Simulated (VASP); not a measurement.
# W2Cl (Fm-3m) in VASP: single point with PBE

Aim: the single point of W2Cl with PBE.

Everything below comes from runs of VASP 6.6.1. Logs are shortened: lines on timing, memory, paths and dates and some standing lists are left out, and cuts for length are marked.

### 1 The cell of the first run

The structure is cubic, space group Fm-3m (No. 225). Conventional cell: a = 5.899 Å, b = 5.899 Å, c = 5.899 Å, α = 90.00°, β = 90.00°, γ = 90.00°. W (site symmetry -43m) has 4 Cl at 2.55 Å and 6 W at 2.95 Å within 3.4 Å. Cl (site symmetry m-3m) has 8 W at 2.55 Å within 3.4 Å.

The cell was generated, and may not be a known phase.

### 2 Single point, PBE, collinear spin, zero start

The input, INCAR:

```
SYSTEM = W2Cl
PREC = Accurate
ENCUT = 500
EDIFF = 1E-6
ISMEAR = 0
SIGMA = 0.1
LREAL = .False.
LASPH = .True.
NELM = 200
ALGO = Normal
ISIF = 2
LWAVE = .False.
LCHARG = .False.
ISPIN = 2
MAGMOM = 0 0 0
LORBIT = 11
LMAXMIX = 4
GGA = PE
NBANDS = 28
GGA_COMPAT = .False.
```

The input, KPOINTS:

```
Automatic mesh
0
Gamma
  6 6 6
  0 0 0
```

The input, POSCAR:

```
W2Cl
1.0
    0.0000000000      2.9493789200      2.9493789200
    2.9493789200      0.0000000000      2.9493789200
    2.9493789200      2.9493789200      0.0000000000
W Cl
2 1
Direct
    0.2500000000      0.2500000000      0.2500000000
    0.7500000000      0.7500000000      0.7500000000
    0.0000000000      0.0000000000      0.0000000000
```

Potentials or basis: VASP PAW PBE potentials, release 64 (W_sv, Cl).

Launch:

```sh
$ cat potpaw_PBE.64/W_sv/POTCAR potpaw_PBE.64/Cl/POTCAR > POTCAR
$ mpirun -np 1 vasp_std > vasp.out
```

OUTCAR:

```text
SYSTEM = W2Cl
   PREC = Accurate
   ENCUT = 500
   EDIFF = 1E-6
   ISMEAR = 0
   LREAL = .False.
   LASPH = .True.
   NELM = 200
   ISIF = 2
   ISPIN = 2
   LORBIT = 11
   GGA = PE

 ion  position               nearest neighbor table
   1  0.250  0.250  0.250-   3 2.55   3 2.55   3 2.55   3 2.55   2 2.95   2 2.95   2 2.95   2 2.95
                             2 2.95   2 2.95
   2  0.750  0.750  0.750-   3 2.55   3 2.55   3 2.55   3 2.55   1 2.95   1 2.95   1 2.95   1 2.95
                             1 2.95   1 2.95
   3  0.000  0.000  0.000-   2 2.55   2 2.55   2 2.55   1 2.55   1 2.55   1 2.55   2 2.55   1 2.55

  LATTYP: Found a face centered cubic cell.
 ALAT       =     5.8987578400

  Lattice vectors:

 A1 = (   0.0000000000,   2.9493789200,   2.9493789200)
 A2 = (   2.9493789200,   0.0000000000,   2.9493789200)
 A3 = (   2.9493789200,   2.9493789200,   0.0000000000)

Analysis of symmetry for initial positions (statically):
=====================================================================
 Subroutine PRICEL returns:
 Original cell was already a primitive cell.

 Routine SETGRP: Setting up the symmetry group for a
 face centered cubic supercell.

 Subroutine GETGRP returns: Found 48 space group operations
 (whereof 48 operations were pure point group operations)
 out of a pool of 48 trial point group operations.

The static configuration has the point symmetry O_h .

Analysis of symmetry for dynamics (positions and initial velocities):
=====================================================================
 Subroutine PRICEL returns:
 Original cell was already a primitive cell.

 Routine SETGRP: Setting up the symmetry group for a
 face centered cubic supercell.

 Subroutine GETGRP returns: Found 48 space group operations
 (whereof 48 operations were pure point group operations)
 out of a pool of 48 trial point group operations.

The dynamic configuration has the point symmetry O_h .

Analysis of structural, dynamic, and magnetic symmetry:
=====================================================================
 Subroutine PRICEL returns:
 Original cell was already a primitive cell.

 Routine SETGRP: Setting up the symmetry group for a
 face centered cubic supercell.

 Subroutine GETGRP returns: Found 48 space group operations
 (whereof 48 operations were pure point group operations)
 out of a pool of 48 trial point group operations.

The overall configuration has the point symmetry O_h .

 Subroutine INISYM returns: Found 48 space group operations
 (whereof 48 operations are pure point group operations),
 and found     1 'primitive' translations

----------------------------------------------------------------------------------------

                                     Primitive cell

  volume of cell :      51.3123

  direct lattice vectors                    reciprocal lattice vectors
     0.000000000  2.949378920  2.949378920    -0.169527217  0.169527217  0.169527217
     2.949378920  0.000000000  2.949378920     0.169527217 -0.169527217  0.169527217
     2.949378920  2.949378920  0.000000000     0.169527217  0.169527217 -0.169527217

  length of vectors
     4.171051669  4.171051669  4.171051669     0.293629753  0.293629753  0.293629753

  position of ions in fractional coordinates (direct lattice)
     0.250000000  0.250000000  0.250000000
     0.750000000  0.750000000  0.750000000
     0.000000000  0.000000000  0.000000000

  ion indices of the primitive-cell ions
   primitive index   ion index
                 1           1
                 2           2
                 3           3

----------------------------------------------------------------------------------------

 KPOINTS: Automatic mesh

Automatic generation of k-mesh.
 Grid dimensions read from file:
 generate k-points for:    6    6    6

 Generating k-lattice:

  Cartesian coordinates                     Fractional coordinates (reciprocal lattice)
    -0.028254536  0.028254536  0.028254536     0.166666667  0.000000000  0.000000000
     0.028254536 -0.028254536  0.028254536     0.000000000  0.166666667  0.000000000
     0.028254536  0.028254536 -0.028254536     0.000000000  0.000000000  0.166666667

  Length of vectors
     0.048938292  0.048938292  0.048938292

  Shift w.r.t. Gamma in fractional coordinates (k-lattice)
     0.000000000  0.000000000  0.000000000

 Subroutine IBZKPT returns following result:
 ===========================================

 Found     16 irreducible k-points:

 Following reciprocal coordinates:
            Coordinates               Weight
  0.000000  0.000000  0.000000      1.000000
  0.166667  0.000000  0.000000      8.000000
  0.333333  0.000000  0.000000      8.000000
  0.500000  0.000000  0.000000      4.000000
  0.166667  0.166667  0.000000      6.000000
  0.333333  0.166667  0.000000     24.000000
[... 8 lines left out ...]
 -0.333333  0.333333  0.166667     24.000000
 -0.333333  0.500000  0.166667     12.000000
   k-points           NKPTS =     16   k-points in BZ     NKDIM =     16   number of bands    NBANDS=     28
   number of dos      NEDOS =    301   number of ions     NIONS =      3
   total plane-waves  NPLWV =  27000
   dimension x,y,z NGX =    30 NGY =   30 NGZ =   30
   dimension x,y,z NGXF=    60 NGYF=   60 NGZF=   60
   ions per type =               2   1
   NGX,Y,Z   is equivalent  to a cutoff of  11.96, 11.96, 11.96 a.u.
   NGXF,Y,Z  is equivalent  to a cutoff of  23.91, 23.91, 23.91 a.u.
 SYSTEM =  W2Cl
   PREC   = accura    normal or accurate (medium, high low for compatibility)
   ISTART =      0    job   : 0-new  1-cont  2-samecut
   ICHARG =      2    charge: 1-file 2-atom 10-const
   ISPIN  =      2    spin polarized calculation?
   LNONCOLLINEAR =      F non collinear calculations
   LSORBIT =      F    spin-orbit coupling
   LASPH  =      T    aspherical Exc in radial PAW
   ENCUT  =  500.0 eV  36.75 Ry    6.06 a.u.   7.60  7.60  7.60*2*pi/ulx,y,z
   NELM   =    200;   NELMIN=  2; NELMDL= -5     # of ELM steps
   EDIFF  = 0.1E-05   stopping-criterion for ELM
   LREAL  =      F    real-space projection
   EDIFFG = 0.1E-04   stopping-criterion for IOM
   NSW    =      0    number of steps for IOM
   IBRION =     -1    ionic relax: 0-MD 1-quasi-New 2-CG
   NFREE  =      0    steps in history (QN), initial steepest desc. (CG)
   ISIF   =      2    stress and relaxation
   ISYM   =      2    0-nonsym 1-usesym 2-fastsym
   POTIM  = 0.5000    time-step for ionic-motion
   TEBEG  =    0.0;   TEEND  =   0.0 temperature during run
   PSTRESS=    0.0 pullay stress
   NELECT =      35.0000    total number of electrons
   NUPDOWN=      -1.0000    fix difference up-down
   EMIN   =  10.00;   EMAX   =-10.00  energy-range for DOS
   EFERMI =   0.00;   METHOD = LEGACY
   ISMEAR =     0;   SIGMA  =   0.10  broadening in eV -4-tet -1-fermi 0-gaus
   EFERMI_NEDOS =   21; number of points for ismear=-14 and -15
   IALGO  =     38    algorithm
   IMIX   =      4    mixing-type and parameters
     AMIX     =   0.40;   BMIX     =  1.00
     AMIX_MAG =   1.60;   BMIX_MAG =  1.00
  volume/ion in A,a.u.               =      17.10       115.42
  Fermi-wavevector in a.u.,A,eV,Ry     =   1.441087  2.723260 28.255660  2.076732
  Thomas-Fermi vector in A             =   2.559759
   LORBIT       =     11    0 simple, 1 ext, 2 COOP (PROOUT), +10 PAW based schemes
   GGA     = PE    functional components
   LHFCALC =     F    Hartree Fock is set to
   AEXX    =    0.0000 exact exchange contribution
   IVDW    =     0    specifies the selected vdW correction
   LEPSILON=     F    determine dielectric tensor
   LRPA    =     F    only Hartree local field effects (RPA)
 spin polarized calculation
 Gauss-broadening in eV      SIGMA  =   0.10
  energy-cutoff  :      500.00
  volume of cell :       51.31
 maximum number of plane-waves:      1315
   NGX = 15   NGY = 15   NGZ = 15

 number of electron      34.9999995 magnetization       0.0000573

 number of electron      34.9999995 magnetization      -0.0000052

 Free energy of the ion-electron system (eV)
  ---------------------------------------------------
  ext. energy  EPLUGINS =         0.00000000
  ---------------------------------------------------
  free energy    TOTEN  =       -21.82374425 eV

  energy without entropy =      -21.81026051  energy(sigma->0) =      -21.81700238

 E-fermi :   9.8986     XC(G=0): -12.3086

 val. band max:        9.8124632715   @ k =   0.1667   0.1667   0.0000
 cond. band min:       9.9154276700   @ k =  -0.3333   0.5000   0.1667
 fundamental gap:      0.1029643985
 Fermi energy:         9.8986291886

 spin component 1

 k-point     1 :       0.0000    0.0000    0.0000
  band No.  band energies     occupation
      1     -64.5233      1.00000
      2     -64.4545      1.00000
      3     -28.8898      1.00000
      4     -28.8898      1.00000
      5     -28.8898      1.00000
      6     -28.5425      1.00000
[... 20 lines left out ...]
     27      21.4941      0.00000
     28      21.5317      0.00000

 k-point     2 :       0.1667    0.0000    0.0000
  band No.  band energies     occupation
      1     -64.5187      1.00000
      2     -64.4589      1.00000
      3     -28.8725      1.00000
      4     -28.8682      1.00000
      5     -28.8682      1.00000
      6     -28.5740      1.00000
[... 20 lines left out ...]
     27      20.7459      0.00000
     28      20.9604      0.00000

 k-point     3 :       0.3333    0.0000    0.0000
  band No.  band energies     occupation
      1     -64.5060      1.00000
      2     -64.4714      1.00000
      3     -28.8225      1.00000
      4     -28.8081      1.00000
      5     -28.8081      1.00000
      6     -28.6519      1.00000
[... 367 lines left out ...]
      2     -64.4885      1.00000
      3     -28.9600      1.00000
      4     -28.9412      1.00000
      5     -28.7285      1.00000
      6     -28.7281      1.00000
[... 20 lines left out ...]
     27      19.2326      0.00000
     28      19.3244      0.00000

 k-point    16 :      -0.3333    0.5000    0.1667
  band No.  band energies     occupation
      1     -64.4942      1.00000
      2     -64.4827      1.00000
      3     -29.0047      1.00000
      4     -28.9648      1.00000
      5     -28.8392      1.00000
      6     -28.6146      1.00000
[... 20 lines left out ...]
     27      18.6874      0.00000
     28      19.1157      0.00000
 Fermi energy:         9.8986291886

 spin component 2

 k-point     1 :       0.0000    0.0000    0.0000
  band No.  band energies     occupation
      1     -64.5233      1.00000
      2     -64.4545      1.00000
      3     -28.8898      1.00000
      4     -28.8898      1.00000
      5     -28.8898      1.00000
      6     -28.5426      1.00000
[... 20 lines left out ...]
     27      21.4941      0.00000
     28      21.5317      0.00000

 k-point     2 :       0.1667    0.0000    0.0000
  band No.  band energies     occupation
      1     -64.5187      1.00000
      2     -64.4590      1.00000
      3     -28.8725      1.00000
      4     -28.8682      1.00000
      5     -28.8682      1.00000
      6     -28.5740      1.00000
[... 20 lines left out ...]
     27      20.7459      0.00000
     28      20.9604      0.00000

 k-point     3 :       0.3333    0.0000    0.0000
  band No.  band energies     occupation
      1     -64.5060      1.00000
      2     -64.4714      1.00000
      3     -28.8225      1.00000
      4     -28.8081      1.00000
      5     -28.8081      1.00000
      6     -28.6520      1.00000
[... 368 lines left out ...]
      3     -28.9600      1.00000
      4     -28.9412      1.00000
      5     -28.7285      1.00000
      6     -28.7281      1.00000
[... 20 lines left out ...]
     27      19.2326      0.00000
     28      19.3244      0.00000

 k-point    16 :      -0.3333    0.5000    0.1667
  band No.  band energies     occupation
      1     -64.4942      1.00000
      2     -64.4827      1.00000
      3     -29.0047      1.00000
      4     -28.9648      1.00000
      5     -28.8392      1.00000
      6     -28.6146      1.00000
[... 20 lines left out ...]
     27      18.6874      0.00000
     28      19.1157      0.00000

------------------------ aborting loop because EDIFF is reached ----------------------------------------

  FORCE on cell =-STRESS in cart. coord.  units (eV):
  Direction    XX          YY          ZZ          XY          YZ          ZX
  --------------------------------------------------------------------------------------
  -------------------------------------------------------------------------------------
  Total       -2.1887775     -2.1887775     -2.1887775      0.0000000     -0.0000000      0.0000000
  in kB      -68.3424414    -68.3424414    -68.3424414      0.0000000     -0.0000000      0.0000000
  external PRESSURE =     -68.3424414 kB  Pullay stress =       0.0000000 kB

 VOLUME and BASIS-vectors are now :
 -----------------------------------------------------------------------------
  energy-cutoff  :      500.00
  volume of cell :       51.31
      direct lattice vectors                 reciprocal lattice vectors
     0.000000000  2.949378920  2.949378920    -0.169527217  0.169527217  0.169527217
     2.949378920  0.000000000  2.949378920     0.169527217 -0.169527217  0.169527217
     2.949378920  2.949378920  0.000000000     0.169527217  0.169527217 -0.169527217

 POSITION                                       TOTAL-FORCE (eV/Angst)
 -----------------------------------------------------------------------------------
      1.47469      1.47469      1.47469         0.000000      0.000000      0.000000
      4.42407      4.42407      4.42407         0.000000     -0.000000     -0.000000
      0.00000      0.00000      0.00000        -0.000000      0.000000      0.000000
 -----------------------------------------------------------------------------------
    total drift:                               -0.000000      0.000000      0.000000

  FREE ENERGIE OF THE ION-ELECTRON SYSTEM (eV)
  ---------------------------------------------------
  free  energy   TOTEN  =       -21.8237442531 eV

  energy  without entropy=      -21.8102605097  energy(sigma->0) =      -21.81700238

 total charge

# of ion       s       p       d       tot
------------------------------------------
    1        2.363   6.151   3.421  11.935
    2        2.363   6.151   3.421  11.935
    3        1.615   3.303   0.000   4.917
--------------------------------------------------
tot          6.340  15.605   6.842  28.786

 magnetization (x)

# of ion       s       p       d       tot
------------------------------------------
    1        0.000   0.000  -0.000  -0.000
    2        0.000   0.000  -0.000  -0.000
    3        0.000   0.000   0.000   0.000
--------------------------------------------------
tot          0.000   0.000  -0.000  -0.000
```

Run time: 38 s. Hardware: 1 thread of Intel Xeon 8481C, shared host; peak memory 0.2 GiB.

Results:

```
Free energy                                           : -21.8237 eV
Pressure                                              : -6.8 GPa
Net moment                                            : 0.00 μB per cell
Valence electrons inside the program's atomic spheres : W 11.94; Cl 4.92
```

Caveat: the cell stands under tension; no moment was typed at the start, so none could form; spin-orbit coupling is left out, which moves the levels of the heavy elements.
